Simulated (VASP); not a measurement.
Runs of VASP 6.6.1 on MgSe. The structure is that of space group I-4m2 (No. 119), or close to it. The cells are those of the table. 

```csv
cell,k mesh,smearing,gap on the mesh (eV),pressure (GPa)
"a = 4.143, b = 4.143, c = 4.205 Å, angles 59.5, 59.5, 61.0°, 2 atoms",4 × 4 × 4,gaussian 0.01 eV,2.71,2.8
"a = 4.122, b = 4.122, c = 4.205 Å, angles 59.3, 59.3, 61.3°, 2 atoms",4 × 4 × 4,gaussian 0.01 eV,2.74,(a)
"a = 4.143, b = 4.143, c = 4.205 Å, angles 59.5, 59.5, 61.0°, 2 atoms",8 × 8 × 8,fermi-dirac 0.02 eV,(b),2.7
"a = 4.122, b = 4.122, c = 4.205 Å, angles 59.3, 59.3, 61.3°, 2 atoms",8 × 8 × 8,fermi-dirac 0.02 eV,2.74,3.3
```

Alike in all rows: task single point; level PBE; potentials or basis VASP PAW PBE potentials, release 64 (Mg, Se); no spin polarisation; cutoff (eV) 600.

Task: Estimate the missing entries.

Result: (a) 3.4; (b) 2.72.

Caveats: some runs use coarse meshes.

A k mesh can miss the band edges, and the runs leave out spin-orbit coupling on Se.

Cost: 4 timed runs behind this (PBE single point; inputs of 2 atoms) took 7.3 to 26 s of wall time each, on one MPI rank of AMD EPYC 9R45 (Zen 5). Launch command: `mpirun -np 1 vasp_std > vasp.out`. The hosts were shared with other jobs, which can slow a run.
